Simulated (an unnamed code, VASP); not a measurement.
Li15Se8: VASP beside the unnamed code

```
Li Se
1.0
     5.94475    0.00000    5.94475
     5.94475    5.94475    0.00000
     0.00000    5.94475    5.94475
Li Se
15 8
Direct
  0.12334 0.62666 0.12334
  0.62666 0.12334 0.12334
  0.62666 0.62666 0.12334
  0.12334 0.12334 0.62666
  0.12334 0.62666 0.62666
  0.62666 0.12334 0.62666
  0.62500 0.62500 0.62500
  0.37500 0.37500 0.37500
  0.36632 0.88368 0.36632
  0.88368 0.36632 0.36632
  0.88368 0.88368 0.36632
  0.36632 0.36632 0.88368
  0.36632 0.88368 0.88368
  0.88368 0.36632 0.88368
  0.87500 0.87500 0.87500
  0.99765 0.99765 0.50705
  0.00012 0.49996 0.49996
  0.49996 0.00012 0.49996
  0.49996 0.49996 0.49996
  0.99765 0.99765 0.99765
  0.99765 0.50705 0.99765
  0.50705 0.99765 0.99765
  0.49996 0.49996 0.00012
```

Change from the starting cell: Li vacancy, atoms relaxed.

Alike in both runs: functional PBEsol; k mesh 4 × 4 × 4; occupations gaussian, width 0.05 eV; no spin polarisation.

The unnamed code relaxed the structure, and its values are those at the end. VASP's run is a single point on that final structure, the one shown.

|  | VASP | unnamed code |
| --- | --- | --- |
| version | VASP 6.6.1 | unnamed code |
| potentials or method | VASP PAW PBE potentials, release 64 (Li_sv, Se) | scalar-relativistic, plane waves, PAW |
| plane-wave cutoff (eV) | 650 | 420 |
| valence electrons in the cell | 93 | 173 |

VASP gave:

```
gap on the k mesh at the Fermi level (eV) : none
pressure (GPa)                            : -0.3
rms of the force components (eV/Å)        : 0.005
```

**Question.** What did the unnamed code give for the same quantities?

**Answer.** gap on the k mesh at the Fermi level (eV): none; pressure (GPa): -0.2; rms of the force components (eV/Å): 0.005.

VASP's potentials were made for PBE, not for PBEsol. A gap of «none» marks a metal or a gap that the smearing closes. The functional is the same, so the differences come from potentials, cutoffs and numerics. VASP's potentials hold 93 valence electrons a cell and the unnamed code's 173, so a difference there can come from the potentials and not from the codes. The unnamed code's warnings: stress scf threshold loose.

How long it took:

- unnamed code: 18 s of wall time on 4 threads of an Intel Xeon 6975P-C (Granite Rapids), started by `dft run input.yaml --threads 4 --pin off --max-ram 9216MiB --backend cpu --events-out ev --progress --plain --runs-dir out`.

Each run was timed once on a host shared with other jobs, which can slow it. The unnamed code's time covers its whole relaxation, of 3 steps. The unnamed code was a development build. These times show the scale of the cost.
